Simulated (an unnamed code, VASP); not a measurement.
Zr3S in VASP and in the unnamed code

```
CELL_PARAMETERS angstrom
5.91638 0.00000 0.00000
-2.95819 5.12374 0.00000
0.00000 0.00000 5.74373
ATOMIC_POSITIONS crystal
Zr 0.00000 0.68092 0.50000
Zr 0.00000 0.31908 0.00000
Zr 0.68092 0.68092 0.00000
Zr 0.68092 0.00000 0.50000
Zr 0.31908 0.31908 0.50000
Zr 0.31908 0.00000 0.00000
S 0.66667 0.33333 0.75000
S 0.33333 0.66667 0.25000
```

Alike in both runs: functional PBE; k mesh 6 × 6 × 4; occupations gaussian, width 0.1 eV; no spin polarisation.

The unnamed code relaxed the structure, and its values are those at the end. VASP's run is a single point on that final structure, the one shown.

|  | VASP | unnamed code |
| --- | --- | --- |
| version | VASP 6.6.1 | unnamed code |
| potentials or method | VASP PAW PBE potentials, release 64 (Zr_sv, S) | scalar-relativistic, plane waves, PAW |
| plane-wave cutoff (eV) | 520 | 420 |
| valence electrons in the cell | 84 | 84 |

The unnamed code gave:

| Quantity | Value |
| --- | --- |
| gap on the k mesh at the Fermi level (eV) | none |
| pressure (GPa) | 0.1 |
| rms of the force components (eV/Å) | 0.004 |

Q: What did VASP give for the same quantities?

A: gap on the k mesh at the Fermi level (eV): none; pressure (GPa): 0.1; rms of the force components (eV/Å): 0.002.

A gap of «none» marks a metal or a gap that the smearing closes. The functional is the same, so the differences come from potentials, cutoffs and numerics.

Run times:

|  | VASP | unnamed code |
| --- | --- | --- |
| wall time | not given | 32 s |
| run on | 1 core | 2 threads |
| processor | Intel Xeon 6975P-C (Granite Rapids) | AMD EPYC 7R43 (Zen 3) |
| launch command | `mpirun -np 1 vasp_std > vasp.out` | `dft run input.yaml --threads 2 --pin off --max-ram 5120MiB --backend cpu --events-out ev --progress --plain --runs-dir out` |

Each time is that of a single run on a host shared with other jobs, which can slow it. The unnamed code's time covers its whole relaxation, of 5 steps. The unnamed code was a development build. These times show the scale of the cost.
